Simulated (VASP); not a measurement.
# LuAl3N4 (P6_3mc) in VASP: single point with PBE

Aim: the single point of LuAl3N4 with PBE.

All numbers are computed with VASP 6.6.1; they aren't measurements. Logs are shortened: lines on timing, memory, paths and dates and some standing lists are left out, and cuts for length are marked.

### Step 1. The cell of the first run

Symmetry: P6_3mc, No. 186, hexagonal system. Conventional cell: a = 6.570 Å, b = 6.570 Å, c = 5.181 Å, α = 90.00°, β = 90.00°, γ = 120.00°. Lu (site symmetry 3m) has 5 N at 2.16 to 2.92 Å within 3.0 Å. Al (site symmetry m) has 4 N at 1.90 to 2.01 Å within 2.5 Å. N (site symmetry m) has 3 Al at 1.90 to 1.91 Å and 1 Lu at 2.16 Å within 2.5 Å. N (site symmetry 3m) has 3 Al at 2.01 Å and 1 Lu at 2.26 Å within 2.7 Å.

### Step 2. Single point, PBE

File INCAR:

```
SYSTEM = LuAl3N4
ALGO = Normal
EDIFF = 1E-6
ENCUT = 600
GGA = PE
GGA_COMPAT = .FALSE.
ISIF = 2
ISMEAR = 0
LASPH = .TRUE.
LCHARG = .FALSE.
LREAL = .FALSE.
LWAVE = .FALSE.
NBANDS = 68
NELM = 120
PREC = Accurate
SIGMA = 0.15
```

File KPOINTS:

```
k-points
0
G
  2 2 2
  0 0 0
```

File POSCAR:

```
LuAl3N4
1.0
    6.5700064901      0.0000000000      0.0000000000
   -3.2850032451      5.6897925235      0.0000000000
    0.0000000000      0.0000000000      5.1809869235
Lu Al N
2 6 8
Direct
    0.6666666667      0.3333333333      0.4862474570
    0.3333333333      0.6666666667     -0.0137525430
    0.3200572381      0.1600286191     -0.0030993101
    0.8399713809      0.1600286191     -0.0030993101
    0.8399713809      0.6799427619     -0.0030993101
    0.1600286191      0.3200572381      0.4969006899
    0.1600286191      0.8399713809      0.4969006899
    0.6799427619      0.8399713809      0.4969006899
    0.3042524006      0.1521262003      0.3636283648
    0.8478737997      0.1521262003      0.3636283648
    0.8478737997      0.6957475994      0.3636283648
    0.6666666667      0.3333333333      0.9221653791
    0.1521262003      0.3042524006      0.8636283648
    0.1521262003      0.8478737997      0.8636283648
    0.6957475994      0.8478737997      0.8636283648
    0.3333333333      0.6666666667      0.4221653791
```

Potentials or basis: VASP PAW PBE potentials, release 64 (Lu, Al, N).

Started as:

```bash
$ cat potpaw_PBE.64/Lu/POTCAR potpaw_PBE.64/Al/POTCAR potpaw_PBE.64/N/POTCAR > POTCAR
$ mpirun -np 1 vasp_std > vasp.out
```

OUTCAR:

```text
SYSTEM = LuAl3N4
   EDIFF = 1E-6
   ENCUT = 600
   GGA = PE
   ISIF = 2
   ISMEAR = 0
   LASPH = .TRUE.
   LREAL = .FALSE.
   NELM = 120
   PREC = Accurate

 ion  position               nearest neighbor table
   1  0.667  0.333  0.486-  10 2.16   9 2.16  11 2.16  12 2.26   4 3.21   3 3.21   5 3.21   6 3.29
                             6 3.29   7 3.29   7 3.29   8 3.29   8 3.29   4 3.30   3 3.30   5 3.30
   2  0.333  0.667  0.986-  14 2.16  15 2.16  13 2.16  16 2.26   7 3.21   8 3.21   6 3.21   5 3.29
                             5 3.29   4 3.29   4 3.29   3 3.29   3 3.29   7 3.30   8 3.30   6 3.30
   3  0.320  0.160  0.997-   9 1.90  13 1.91  14 1.91  12 2.01   4 3.15   5 3.15   6 3.17   6 3.17
                             7 3.17   7 3.17   1 3.21   2 3.29   2 3.29   1 3.30
   4  0.840  0.160  0.997-  10 1.90  13 1.91  15 1.91  12 2.01   3 3.15   5 3.15   6 3.17   6 3.17
                             8 3.17   8 3.17   1 3.21   2 3.29   2 3.29   1 3.30
   5  0.840  0.680  0.997-  11 1.90  15 1.91  14 1.91  12 2.01   3 3.15   4 3.15   8 3.17   8 3.17
                             7 3.17   7 3.17   1 3.21   2 3.29   2 3.29   1 3.30
   6  0.160  0.320  0.497-  13 1.90   9 1.91  10 1.91  16 2.01   8 3.15   7 3.15   3 3.17   3 3.17
                             4 3.17   4 3.17   2 3.21   1 3.29   1 3.29   2 3.30
   7  0.160  0.840  0.497-  14 1.90  11 1.91   9 1.91  16 2.01   8 3.15   6 3.15   5 3.17   5 3.17
                             3 3.17   3 3.17   2 3.21   1 3.29   1 3.29   2 3.30
   8  0.680  0.840  0.497-  15 1.90  11 1.91  10 1.91  16 2.01   7 3.15   6 3.15   5 3.17   5 3.17
                             4 3.17   4 3.17   2 3.21   1 3.29   1 3.29   2 3.30
   9  0.304  0.152  0.364-   3 1.90   6 1.91   7 1.91   1 2.16
  10  0.848  0.152  0.364-   4 1.90   6 1.91   8 1.91   1 2.16
  11  0.848  0.696  0.364-   5 1.90   8 1.91   7 1.91   1 2.16
  12  0.667  0.333  0.922-   4 2.01   3 2.01   5 2.01   1 2.26
  13  0.152  0.304  0.864-   6 1.90   3 1.91   4 1.91   2 2.16
  14  0.152  0.848  0.864-   7 1.90   5 1.91   3 1.91   2 2.16
  15  0.696  0.848  0.864-   8 1.90   5 1.91   4 1.91   2 2.16
  16  0.333  0.667  0.422-   7 2.01   8 2.01   6 2.01   2 2.26

  LATTYP: Found a hexagonal cell.
 ALAT       =     6.5700064901
 C/A-ratio  =     0.7885817056

  Lattice vectors:

 A1 = (   6.5700064901,   0.0000000000,   0.0000000000)
 A2 = (  -3.2850032451,   5.6897925235,   0.0000000000)
 A3 = (   0.0000000000,   0.0000000000,   5.1809869235)

Analysis of symmetry for initial positions (statically):
=====================================================================
 Subroutine PRICEL returns:
 Original cell was already a primitive cell.

 Routine SETGRP: Setting up the symmetry group for a
 hexagonal supercell.

 Subroutine GETGRP returns: Found 12 space group operations
 (whereof  6 operations were pure point group operations)
 out of a pool of 24 trial point group operations.

The static configuration has the point symmetry C_3v.
 The point group associated with its full space group is C_6v.

Analysis of symmetry for dynamics (positions and initial velocities):
=====================================================================
 Subroutine PRICEL returns:
 Original cell was already a primitive cell.

 Routine SETGRP: Setting up the symmetry group for a
 hexagonal supercell.

 Subroutine GETGRP returns: Found 12 space group operations
 (whereof  6 operations were pure point group operations)
 out of a pool of 24 trial point group operations.

The dynamic configuration has the point symmetry C_3v.
 The point group associated with its full space group is C_6v.

 Subroutine INISYM returns: Found 12 space group operations
 (whereof  6 operations are pure point group operations),
 and found     1 'primitive' translations

----------------------------------------------------------------------------------------

                                     Primitive cell

  volume of cell :     193.6755

  direct lattice vectors                    reciprocal lattice vectors
     6.570006490  0.000000000  0.000000000     0.152206851  0.087876666  0.000000000
    -3.285003245  5.689792524  0.000000000     0.000000000  0.175753333  0.000000000
     0.000000000  0.000000000  5.180986923     0.000000000  0.000000000  0.193013419

  length of vectors
     6.570006490  6.570006490  5.180986923     0.175753333  0.175753333  0.193013419

  position of ions in fractional coordinates (direct lattice)
     0.666666667  0.333333333  0.486247457
     0.333333333  0.666666667  0.986247457
     0.320057238  0.160028619  0.996900690
     0.839971381  0.160028619  0.996900690
     0.839971381  0.679942762  0.996900690
     0.160028619  0.320057238  0.496900690
[... 8 lines left out ...]
     0.695747599  0.847873800  0.863628365
     0.333333333  0.666666667  0.422165379

  ion indices of the primitive-cell ions
   primitive index   ion index
                 1           1
                 2           2
                 3           3
                 4           4
                 5           5
                 6           6
[... 8 lines left out ...]
                15          15
                16          16

----------------------------------------------------------------------------------------

 KPOINTS: k-points

Automatic generation of k-mesh.
 Grid dimensions read from file:
 generate k-points for:    2    2    2

 Generating k-lattice:

  Cartesian coordinates                     Fractional coordinates (reciprocal lattice)
     0.076103426  0.043938333  0.000000000     0.500000000  0.000000000  0.000000000
     0.000000000  0.087876666  0.000000000     0.000000000  0.500000000  0.000000000
     0.000000000  0.000000000  0.096506710     0.000000000  0.000000000  0.500000000

  Length of vectors
     0.087876666  0.087876666  0.096506710

  Shift w.r.t. Gamma in fractional coordinates (k-lattice)
     0.000000000  0.000000000  0.000000000

 Subroutine IBZKPT returns following result:
 ===========================================

 Found      4 irreducible k-points:

 Following reciprocal coordinates:
            Coordinates               Weight
  0.000000  0.000000  0.000000      1.000000
  0.500000  0.000000  0.000000      3.000000
  0.000000  0.000000  0.500000      1.000000
  0.500000  0.000000  0.500000      3.000000
   k-points           NKPTS =      4   k-points in BZ     NKDIM =      4   number of bands    NBANDS=     68
   number of dos      NEDOS =    301   number of ions     NIONS =     16
   total plane-waves  NPLWV = 122472
   dimension x,y,z NGX =    54 NGY =   54 NGZ =   42
   dimension x,y,z NGXF=   108 NGYF=  108 NGZF=   84
   ions per type =               2   6   8
   NGX,Y,Z   is equivalent  to a cutoff of  13.66, 13.66, 13.48 a.u.
   NGXF,Y,Z  is equivalent  to a cutoff of  27.33, 27.33, 26.95 a.u.
 SYSTEM =  LuAl3N4
   PREC   = accura    normal or accurate (medium, high low for compatibility)
   ISTART =      0    job   : 0-new  1-cont  2-samecut
   ICHARG =      2    charge: 1-file 2-atom 10-const
   ISPIN  =      1    spin polarized calculation?
   LNONCOLLINEAR =      F non collinear calculations
   LSORBIT =      F    spin-orbit coupling
   LASPH  =      T    aspherical Exc in radial PAW
   ENCUT  =  600.0 eV  44.10 Ry    6.64 a.u.  13.12 13.12 10.35*2*pi/ulx,y,z
   NELM   =    120;   NELMIN=  2; NELMDL= -5     # of ELM steps
   EDIFF  = 0.1E-05   stopping-criterion for ELM
   LREAL  =      F    real-space projection
   EDIFFG = 0.1E-04   stopping-criterion for IOM
   NSW    =      0    number of steps for IOM
   IBRION =     -1    ionic relax: 0-MD 1-quasi-New 2-CG
   NFREE  =      0    steps in history (QN), initial steepest desc. (CG)
   ISIF   =      2    stress and relaxation
   ISYM   =      2    0-nonsym 1-usesym 2-fastsym
   POTIM  = 0.5000    time-step for ionic-motion
   TEBEG  =    0.0;   TEEND  =   0.0 temperature during run
   PSTRESS=    0.0 pullay stress
   NELECT =     108.0000    total number of electrons
   NUPDOWN=      -1.0000    fix difference up-down
   EMIN   =  10.00;   EMAX   =-10.00  energy-range for DOS
   EFERMI =   0.00;   METHOD = LEGACY
   ISMEAR =     0;   SIGMA  =   0.15  broadening in eV -4-tet -1-fermi 0-gaus
   EFERMI_NEDOS =   21; number of points for ismear=-14 and -15
   IALGO  =     38    algorithm
   IMIX   =      4    mixing-type and parameters
     AMIX     =   0.40;   BMIX     =  1.00
     AMIX_MAG =   1.60;   BMIX_MAG =  1.00
  volume/ion in A,a.u.               =      12.10        81.69
  Fermi-wavevector in a.u.,A,eV,Ry     =   1.347487  2.546381 24.704378  1.815721
  Thomas-Fermi vector in A             =   2.475233
   LORBIT       =      0    0 simple, 1 ext, 2 COOP (PROOUT), +10 PAW based schemes
   GGA     = PE    functional components
   LHFCALC =     F    Hartree Fock is set to
   AEXX    =    0.0000 exact exchange contribution
   IVDW    =     0    specifies the selected vdW correction
   LEPSILON=     F    determine dielectric tensor
   LRPA    =     F    only Hartree local field effects (RPA)
 non-spin polarized calculation
 Gauss-broadening in eV      SIGMA  =   0.15
  energy-cutoff  :      600.00
  volume of cell :      193.68
 maximum number of plane-waves:      6495
 NGX is ok and might be reduce to    54

 number of electron     108.0000005 magnetization

 Free energy of the ion-electron system (eV)
  ---------------------------------------------------
  ext. energy  EPLUGINS =         0.00000000
  ---------------------------------------------------
  free energy    TOTEN  =      -119.70144868 eV

  energy without entropy =     -119.70144868  energy(sigma->0) =     -119.70144868

 E-fermi :   5.2337     XC(G=0): -10.9243

 val. band max:        4.4178112803   @ k =   0.5000   0.0000   0.0000
 cond. band min:       7.5025423687   @ k =   0.0000   0.0000   0.0000
 fundamental gap:      3.0847310884
 Fermi energy:         5.2336885665

 k-point     1 :       0.0000    0.0000    0.0000
  band No.  band energies     occupation
      1     -48.9630      2.00000
      2     -48.9626      2.00000
      3     -19.8894      2.00000
      4     -19.8894      2.00000
      5     -19.8773      2.00000
      6     -19.8773      2.00000
[... 58 lines left out ...]
     65      10.9788      0.00000
     66      11.3735      0.00000

 k-point     2 :       0.5000    0.0000    0.0000
  band No.  band energies     occupation
      1     -48.9628      2.00000
      2     -48.9627      2.00000
      3     -19.8944      2.00000
      4     -19.8916      2.00000
      5     -19.8781      2.00000
      6     -19.8730      2.00000
[... 58 lines left out ...]
     65      11.1708      0.00000
     66      11.3170      0.00000

 k-point     3 :       0.0000    0.0000    0.5000
  band No.  band energies     occupation
      1     -48.9627      2.00000
      2     -48.9627      2.00000
      3     -19.8825      2.00000
      4     -19.8825      2.00000
      5     -19.8825      2.00000
      6     -19.8825      2.00000
[... 58 lines left out ...]
     65      11.6089      0.00000
     66      11.6089      0.00000

 k-point     4 :       0.5000    0.0000    0.5000
  band No.  band energies     occupation
      1     -48.9627      2.00000
      2     -48.9627      2.00000
      3     -19.8862      2.00000
      4     -19.8862      2.00000
      5     -19.8828      2.00000
      6     -19.8828      2.00000
[... 58 lines left out ...]
     65      11.8696      0.00000
     66      11.8696      0.00000
 [bands above 66 left out]

------------------------ aborting loop because EDIFF is reached ----------------------------------------

  FORCE on cell =-STRESS in cart. coord.  units (eV):
  Direction    XX          YY          ZZ          XY          YZ          ZX
  --------------------------------------------------------------------------------------
  -------------------------------------------------------------------------------------
  Total       -0.2867280     -0.2867280     -0.3518240      0.0000000      0.0000000      0.0000000
  in kB       -2.3719525     -2.3719525     -2.9104580      0.0000000      0.0000000      0.0000000
  external PRESSURE =      -2.5514543 kB  Pullay stress =       0.0000000 kB

 VOLUME and BASIS-vectors are now :
 -----------------------------------------------------------------------------
  energy-cutoff  :      600.00
  volume of cell :      193.68
      direct lattice vectors                 reciprocal lattice vectors
     6.570006490  0.000000000  0.000000000     0.152206851  0.087876666  0.000000000
    -3.285003245  5.689792524  0.000000000     0.000000000  0.175753333  0.000000000
     0.000000000  0.000000000  5.180986923     0.000000000  0.000000000  0.193013419

 POSITION                                       TOTAL-FORCE (eV/Angst)
 -----------------------------------------------------------------------------------
      3.28500      1.89660      2.51924         0.000000     -0.000000     -0.031944
     -0.00000      3.79320      5.10974         0.000000     -0.000000     -0.031944
      1.57708      0.91053      5.16493        -0.027091     -0.015641     -0.042334
      4.99292      0.91053      5.16493         0.027091     -0.015641     -0.042334
      3.28500      3.86873      5.16493        -0.000000      0.031282     -0.042334
      0.00000      1.82106      2.57444         0.000000     -0.031282     -0.042334
[... 8 lines left out ...]
      1.78580      4.82423      4.47445         0.032721      0.018892      0.024434
     -0.00000      3.79320      2.18723         0.000000     -0.000000      0.085644
 -----------------------------------------------------------------------------------
    total drift:                               -0.000002     -0.000000     -0.000661

  FREE ENERGIE OF THE ION-ELECTRON SYSTEM (eV)
  ---------------------------------------------------
  free  energy   TOTEN  =      -119.7014486819 eV

  energy  without entropy=     -119.7014486819  energy(sigma->0) =     -119.70144868
```

It took 2 min on 1 thread of Intel Xeon 8481C, shared host; peak memory 0.37 GiB.

What came out:

```
Free energy            : -119.7014 eV
Pressure               : -0.3 GPa
Largest force          : 0.086 eV/Å
Band gap on the k mesh : 3.08 eV (least direct gap 3.16 eV)
```

Forces on the atoms (eV/Å):
```
Lu   0.000  0.000 -0.032
Lu   0.000  0.000 -0.032
Al  -0.027 -0.016 -0.042
Al   0.027 -0.016 -0.042
Al   0.000  0.031 -0.042
Al   0.000 -0.031 -0.042
Al  -0.027  0.016 -0.042
Al   0.027  0.016 -0.042
N   -0.033 -0.019  0.024
N    0.033 -0.019  0.024
N    0.000  0.038  0.024
N    0.000  0.000  0.086
N    0.000 -0.038  0.024
N   -0.033  0.019  0.024
N    0.033  0.019  0.024
N    0.000  0.000  0.086
```

Caveat: the k points lie up to 0.61 Å⁻¹ apart; spin-orbit coupling is left out, which moves the levels of the heavy elements.
